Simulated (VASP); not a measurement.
A run of VASP 6.6.1 is set up as follows.

Contents of INCAR:

```
SYSTEM = C
PREC = Accurate
ENCUT = 520
EDIFF = 1E-6
ISMEAR = 0
SIGMA = 0.1
LREAL = .False.
LASPH = .True.
NELM = 120
ALGO = Normal
ISIF = 2
LWAVE = .False.
LCHARG = .True.
LDIPOL = .True.
IDIPOL = 3
DIPOL = 0.5 0.5 0.500
LELF = .True.
LVHAR = .True.
LVACPOTAV = .True.
NBANDS = 11
GGA_COMPAT = .False.
NELMDL = -8
```

File KPOINTS:

```
regular mesh
0
Gamma
  21 21 1
  0 0 0
```

The input POSCAR:

```
C
1.0
    2.3890000000      0.0000000000      0.0000000000
   -1.1945000000      2.0689346896      0.0000000000
    0.0000000000      0.0000000000     28.0000000000
C
2
Direct
    0.3333333333      0.6666666667      0.5178571429
    0.6666666667      0.3333333333      0.4821428571
```

Potentials or basis: VASP PAW LDA potentials, release 64 (C).

The run is started by

```console
$ cat potpaw_LDA.64/C/POTCAR > POTCAR
$ mpirun -np 1 vasp_std > vasp.out
```

Predict the band gap on the k mesh.

zero (bands 4 and 5 overlap by 3.38 eV).

Estimate the largest force.

7.558 eV/Å.

Forces in eV/Å, atoms in the order of the input:
```
C    0.000  0.000 -7.558
C    0.000  0.000  7.558
```

The LDA single point behind this (2 atoms in its input) took 88 s on one MPI rank of Intel Xeon 8481C. The host was shared, so the time is rough.
